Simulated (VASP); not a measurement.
# BP in VASP: single point with PBE+D3(BJ)

Aim: the single point of BP with PBE+D3(BJ).

Program: VASP 6.6.1. These are calculated values, not measurements. Logs are shortened: lines on timing, memory, paths and dates and some standing lists are left out, and cuts for length are marked.

**1. The cell of the first run**

The cell holds a slab with vacuum, 2 atoms: a = 3.206 Å, b = 3.206 Å, c = 22.780 Å, α = 90.00°, β = 90.00°, γ = 120.00°.

**2. Single point, PBE+D3(BJ)**

The input, INCAR:

```
SYSTEM = BP
  ALGO = Normal
  DIPOL = 0.5 0.5 0.331
  EDIFF = 1E-6
  ENCUT = 420
  GGA = PE
  GGA_COMPAT = .FALSE.
  IDIPOL = 3
  ISIF = 2
  ISMEAR = 0
  IVDW = 12
  LASPH = .TRUE.
  LCHARG = .TRUE.
  LDIPOL = .TRUE.
  LELF = .TRUE.
  LREAL = .FALSE.
  LVACPOTAV = .TRUE.
  LVHAR = .TRUE.
  LWAVE = .FALSE.
  NBANDS = 11
  NELM = 120
  NELMDL = -8
  PREC = Accurate
  SIGMA = 0.04
```

The input, KPOINTS:

```
k-points
0
G
  12 12 1
  0 0 0
```

The input, POSCAR:

```
BP
1.0
    3.2056404278      0.0000000000      0.0000000000
   -1.6028202139      2.7761660458      0.0000000000
    0.0000000000      0.0000000000     22.7800000000
B P
1 1
Direct
    0.3333333333      0.6666666667      0.3304188776
    0.6666666667      0.3333333333      0.3307335734
```

Potentials or basis: VASP PAW PBE potentials, release 64 (B, P).

Run with:

```console
> cat potpaw_PBE.64/B/POTCAR potpaw_PBE.64/P/POTCAR > POTCAR
> mpirun -np 1 vasp_std > vasp.out
```

OUTCAR:

```text
SYSTEM = BP
   EDIFF = 1E-6
   ENCUT = 420
   GGA = PE
   ISIF = 2
   ISMEAR = 0
   IVDW = 12
   LASPH = .TRUE.
   LREAL = .FALSE.
   NELM = 120
   NELMDL = -8
   PREC = Accurate
 IVDW          = 12

 ion  position               nearest neighbor table
   1  0.333  0.667  0.330-   2 1.85   2 1.85   2 1.85
   2  0.667  0.333  0.331-   1 1.85   1 1.85   1 1.85

  LATTYP: Found a hexagonal cell.
 ALAT       =     3.2056404278
 C/A-ratio  =     7.1062243296

  Lattice vectors:

 A1 = (   3.2056404278,   0.0000000000,   0.0000000000)
 A2 = (  -1.6028202139,   2.7761660458,   0.0000000000)
 A3 = (   0.0000000000,   0.0000000000,  22.7800000000)

Analysis of symmetry for initial positions (statically):
=====================================================================
 Subroutine PRICEL returns:
 Original cell was already a primitive cell.

 Routine SETGRP: Setting up the symmetry group for a
 hexagonal supercell.

 Subroutine GETGRP returns: Found  6 space group operations
 (whereof  6 operations were pure point group operations)
 out of a pool of 24 trial point group operations.

The static configuration has the point symmetry C_3v.

Analysis of symmetry for dynamics (positions and initial velocities):
=====================================================================
 Subroutine PRICEL returns:
 Original cell was already a primitive cell.

 Routine SETGRP: Setting up the symmetry group for a
 hexagonal supercell.

 Subroutine GETGRP returns: Found  6 space group operations
 (whereof  6 operations were pure point group operations)
 out of a pool of 24 trial point group operations.

The dynamic configuration has the point symmetry C_3v.

 Subroutine INISYM returns: Found  6 space group operations
 (whereof  6 operations are pure point group operations),
 and found     1 'primitive' translations

----------------------------------------------------------------------------------------

                                     Primitive cell

  volume of cell :     202.7281

  direct lattice vectors                    reciprocal lattice vectors
     3.205640428  0.000000000  0.000000000     0.311950146  0.180104501  0.000000000
    -1.602820214  2.776166046  0.000000000     0.000000000  0.360209002  0.000000000
     0.000000000  0.000000000 22.780000000     0.000000000  0.000000000  0.043898156

  length of vectors
     3.205640428  3.205640428 22.780000000     0.360209002  0.360209002  0.043898156

  position of ions in fractional coordinates (direct lattice)
     0.333333333  0.666666667  0.330418878
     0.666666667  0.333333333  0.330733573

  ion indices of the primitive-cell ions
   primitive index   ion index
                 1           1
                 2           2

----------------------------------------------------------------------------------------

 KPOINTS: k-points

Automatic generation of k-mesh.
 Grid dimensions read from file:
 generate k-points for:   12   12    1

 Generating k-lattice:

  Cartesian coordinates                     Fractional coordinates (reciprocal lattice)
     0.025995846  0.015008708  0.000000000     0.083333333  0.000000000  0.000000000
     0.000000000  0.030017417  0.000000000     0.000000000  0.083333333  0.000000000
     0.000000000  0.000000000  0.043898156     0.000000000  0.000000000  1.000000000

  Length of vectors
     0.030017417  0.030017417  0.043898156

  Shift w.r.t. Gamma in fractional coordinates (k-lattice)
     0.000000000  0.000000000  0.000000000

 Subroutine IBZKPT returns following result:
 ===========================================

 Found     19 irreducible k-points:

 Following reciprocal coordinates:
            Coordinates               Weight
  0.000000  0.000000  0.000000      1.000000
  0.083333  0.000000  0.000000      6.000000
  0.166667  0.000000  0.000000      6.000000
  0.250000  0.000000  0.000000      6.000000
  0.333333  0.000000  0.000000      6.000000
  0.416667  0.000000  0.000000      6.000000
[... 11 lines left out ...]
  0.333333  0.250000  0.000000     12.000000
  0.333333  0.333333  0.000000      2.000000
   k-points           NKPTS =     19   k-points in BZ     NKDIM =     19   number of bands    NBANDS=     11
   number of dos      NEDOS =    301   number of ions     NIONS =      2
   total plane-waves  NPLWV =  92160
   dimension x,y,z NGX =    24 NGY =   24 NGZ =  160
   dimension x,y,z NGXF=    48 NGYF=   48 NGZF=  320
   ions per type =               1   1
   NGX,Y,Z   is equivalent  to a cutoff of  12.45, 12.45, 11.68 a.u.
   NGXF,Y,Z  is equivalent  to a cutoff of  24.89, 24.89, 23.35 a.u.
 SYSTEM =  BP
   PREC   = accura    normal or accurate (medium, high low for compatibility)
   ISTART =      0    job   : 0-new  1-cont  2-samecut
   ICHARG =      2    charge: 1-file 2-atom 10-const
   ISPIN  =      1    spin polarized calculation?
   LNONCOLLINEAR =      F non collinear calculations
   LSORBIT =      F    spin-orbit coupling
   LASPH  =      T    aspherical Exc in radial PAW
   ENCUT  =  420.0 eV  30.87 Ry    5.56 a.u.   5.36  5.36 38.07*2*pi/ulx,y,z
   NELM   =    120;   NELMIN=  2; NELMDL= -8     # of ELM steps
   EDIFF  = 0.1E-05   stopping-criterion for ELM
   LREAL  =      F    real-space projection
   EDIFFG = 0.1E-04   stopping-criterion for IOM
   NSW    =      0    number of steps for IOM
   IBRION =     -1    ionic relax: 0-MD 1-quasi-New 2-CG
   NFREE  =      0    steps in history (QN), initial steepest desc. (CG)
   ISIF   =      2    stress and relaxation
   ISYM   =      2    0-nonsym 1-usesym 2-fastsym
   POTIM  = 0.5000    time-step for ionic-motion
   TEBEG  =    0.0;   TEEND  =   0.0 temperature during run
   PSTRESS=    0.0 pullay stress
   NELECT =       8.0000    total number of electrons
   NUPDOWN=      -1.0000    fix difference up-down
   EMIN   =  10.00;   EMAX   =-10.00  energy-range for DOS
   EFERMI =   0.00;   METHOD = LEGACY
   ISMEAR =     0;   SIGMA  =   0.04  broadening in eV -4-tet -1-fermi 0-gaus
   EFERMI_NEDOS =   21; number of points for ismear=-14 and -15
   IALGO  =     38    algorithm
   IMIX   =      4    mixing-type and parameters
     AMIX     =   0.40;   BMIX     =  1.00
     AMIX_MAG =   1.60;   BMIX_MAG =  1.00
  volume/ion in A,a.u.               =     101.36       684.04
  Fermi-wavevector in a.u.,A,eV,Ry     =   0.557357  1.053252  4.226608  0.310647
  Thomas-Fermi vector in A             =   1.591918
   LORBIT       =      0    0 simple, 1 ext, 2 COOP (PROOUT), +10 PAW based schemes
   GGA     = PE    functional components
   LHFCALC =     F    Hartree Fock is set to
   AEXX    =    0.0000 exact exchange contribution
   IVDW    =    12    specifies the selected vdW correction
   LEPSILON=     F    determine dielectric tensor
   LRPA    =     F    only Hartree local field effects (RPA)
 non-spin polarized calculation
 Gauss-broadening in eV      SIGMA  =   0.04
  energy-cutoff  :      420.00
  volume of cell :      202.73
 maximum number of plane-waves:      4037
 NGX is ok and might be reduce to    24
   NGX = 11   NGY = 11   NGZ = 77

 dipolmoment           0.000000      0.000000      0.000132 electrons x Angstroem

 number of electron       8.0000000 magnetization

 dipolmoment           0.000000      0.000000     -0.000146 electrons x Angstroem

 Free energy of the ion-electron system (eV)
  ---------------------------------------------------
  ext. energy  EPLUGINS =         0.00000000
  ---------------------------------------------------
  free energy    TOTEN  =       -12.17062048 eV

  energy without entropy =      -12.17062048  energy(sigma->0) =      -12.17062048

 E-fermi :  -3.4725     XC(G=0):  -1.8922

 val. band max:       -3.7049435754   @ k =   0.3333   0.3333   0.0000
 cond. band min:      -2.8047244967   @ k =   0.3333   0.3333   0.0000
 fundamental gap:      0.9002190786
 Fermi energy:        -3.4725043317

 k-point     1 :       0.0000    0.0000    0.0000
  band No.  band energies     occupation
      1     -17.4116      2.00000
      2      -7.8679      2.00000
      3      -5.3441      2.00000
      4      -5.3441      2.00000
      5       0.0547      0.00000
      6       0.9831      0.00000
      7       0.9831      0.00000
      8       1.1850      0.00000
      9       1.4742      0.00000
     10       1.9661      0.00000
     11       2.1826      0.00000

 k-point     2 :       0.0833    0.0000    0.0000
  band No.  band energies     occupation
      1     -17.3055      2.00000
      2      -7.7529      2.00000
      3      -5.8813      2.00000
      4      -5.5496      2.00000
      5       0.1729      0.00000
      6       0.7982      0.00000
      7       1.3177      0.00000
      8       1.4159      0.00000
      9       1.6162      0.00000
     10       2.3161      0.00000
     11       2.3926      0.00000

 k-point     3 :       0.1667    0.0000    0.0000
  band No.  band energies     occupation
      1     -16.9902      2.00000
      2      -7.4105      2.00000
      3      -7.1469      2.00000
      4      -6.0240      2.00000
      5       0.2738      0.00000
      6       0.6668      0.00000
      7       1.7131      0.00000
      8       2.0242      0.00000
      9       2.5670      0.00000
     10       2.7096      0.00000
     11       2.9529      0.00000
[... 197 lines left out ...]
 k-point    18 :       0.3333    0.2500    0.0000
  band No.  band energies     occupation
      1     -14.2177      2.00000
      2     -11.5439      2.00000
      3      -9.5505      2.00000
      4      -4.2003      2.00000
      5      -2.3478      0.00000
      6       2.7956      0.00000
      7       3.0500      0.00000
      8       4.3651      0.00000
      9       5.4255      0.00000
     10       6.2437      0.00000
     11       6.4801      0.00000

 k-point    19 :       0.3333    0.3333    0.0000
  band No.  band energies     occupation
      1     -13.9602      2.00000
      2     -11.6146      2.00000
      3      -9.9816      2.00000
      4      -3.7049      2.00000
      5      -2.8047      0.00000
      6       2.6918      0.00000
      7       3.6224      0.00000
      8       4.8101      0.00000
      9       5.9456      0.00000
     10       6.9509      0.00000
     11       7.0474      0.00000

------------------------ aborting loop because EDIFF is reached ----------------------------------------

 Edisp (eV)   -0.25726

 E8    (eV) :    -0.1012

  FORCE on cell =-STRESS in cart. coord.  units (eV):
  Direction    XX          YY          ZZ          XY          YZ          ZX
  --------------------------------------------------------------------------------------
  -------------------------------------------------------------------------------------
  Total      -0.04158    -0.04158    -0.00495     0.00000     0.00000     0.00000
  in kB      -0.32862    -0.32862    -0.03909     0.00000     0.00000     0.00000
  external pressure =       -0.23 kB  Pullay stress =        0.00 kB

 VOLUME and BASIS-vectors are now :
 -----------------------------------------------------------------------------
  energy-cutoff  :      420.00
  volume of cell :      202.73
      direct lattice vectors                 reciprocal lattice vectors
     3.205640428  0.000000000  0.000000000     0.311950146  0.180104501  0.000000000
    -1.602820214  2.776166046  0.000000000     0.000000000  0.360209002  0.000000000
     0.000000000  0.000000000 22.780000000     0.000000000  0.000000000  0.043898156

 POSITION                                       TOTAL-FORCE (eV/Angst)
 -----------------------------------------------------------------------------------
     -0.00000      1.85078      7.52694        -0.000000      0.000000      0.018718
      1.60282      0.92539      7.53411         0.000000      0.000000     -0.018718
 -----------------------------------------------------------------------------------
    total drift:                               -0.000000      0.000000     -0.000028

  FREE ENERGIE OF THE ION-ELECTRON SYSTEM (eV)
  ---------------------------------------------------
  free  energy   TOTEN  =       -12.4278777281 eV

  energy  without entropy=      -12.4278777281  energy(sigma->0) =      -12.42787773

 vacuum level on the upper side and lower side of the slab         1.413         1.416
```

Wall time 27 s (1 thread of Intel Xeon 6975P-C (Granite Rapids), shared host); peak memory 0.29 GiB.

What came out:

* Free energy: -12.4279 eV
* Largest force: 0.019 eV/Å
* Band gap on the k mesh: 0.90 eV
* Dispersion energy per atom: -0.129 eV

Forces on the atoms (eV/Å):
```
B    0.000  0.000  0.019
P    0.000  0.000 -0.019
```

Levels at points of the mesh, in eV from the valence-band top:
| k point | band 2 | band 3 | band 4 | band 5 | band 6 | band 7 |
| --- | --- | --- | --- | --- | --- | --- |
| (0.00, 0.00, 0.00) | -4.16 | -1.64 | -1.64 | 3.76 | 4.69 | 4.69 |
| (0.50, 0.00, 0.00) | -8.33 | -3.63 | -1.06 | 1.47 | 2.87 | 7.86 |
